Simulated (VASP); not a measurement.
Set up this calculation in VASP 6.6.1, as the native input.

* Task: single point
* Functional: PBEsol
* Potentials or basis: VASP PAW PBE potentials, release 64 (Ra_sv, Se)
* Cutoff: 500 eV
* k mesh: 6 × 6 × 6
* Occupations: gaussian, width 0.05 eV
* Spin: no spin polarisation
* Dipole correction: no
* Further INCAR settings: ALGO = Normal; EDIFF = 1e-06; NBANDS = 15

The structure of RaSe lies in POSCAR:

```
RaSe
1.0
    0.0000000000      3.7315619261      3.7315619261
    3.7315619261      0.0000000000      3.7315619261
    3.7315619261      3.7315619261      0.0000000000
Ra Se
1 1
Direct
    0.0000000000      0.0000000000      0.0000000000
    0.2500000000      0.2500000000      0.2500000000
```

These files were run (other wordings do the same):

INCAR

```
SYSTEM = RaSe
PREC = Accurate
ENCUT = 500
EDIFF = 1E-6
ISMEAR = 0
SIGMA = 0.05
LREAL = .FALSE.
LASPH = .TRUE.
NELM = 120
ALGO = Normal
ISIF = 2
LWAVE = .FALSE.
LCHARG = .TRUE.
GGA = PS
LELF = .TRUE.
LVHAR = .TRUE.
NBANDS = 15
GGA_COMPAT = .FALSE.
```

KPOINTS

```
Automatic mesh
0
G
  6 6 6
  0 0 0
```

Potentials or basis: VASP PAW PBE potentials, release 64 (Ra_sv, Se).

Command:

```sh
$ cat potpaw_PBE.64/Ra_sv/POTCAR potpaw_PBE.64/Se/POTCAR > POTCAR
$ mpirun -np 1 vasp_std > vasp.out
```

Results of the run:

* Pressure: -0.4 GPa
* Band gap on the k mesh: 1.89 eV (least direct gap 2.56 eV)

Caveat: the PAW data sets were made with another functional, which shifts forces and pressure a little; spin-orbit coupling is left out, which moves the levels of the heavy elements.

Run time: 42 s on 1 thread of AMD EPYC 7R43 64-Core Processor (Zen 3), on a shared host, peak memory 0.22 GiB.
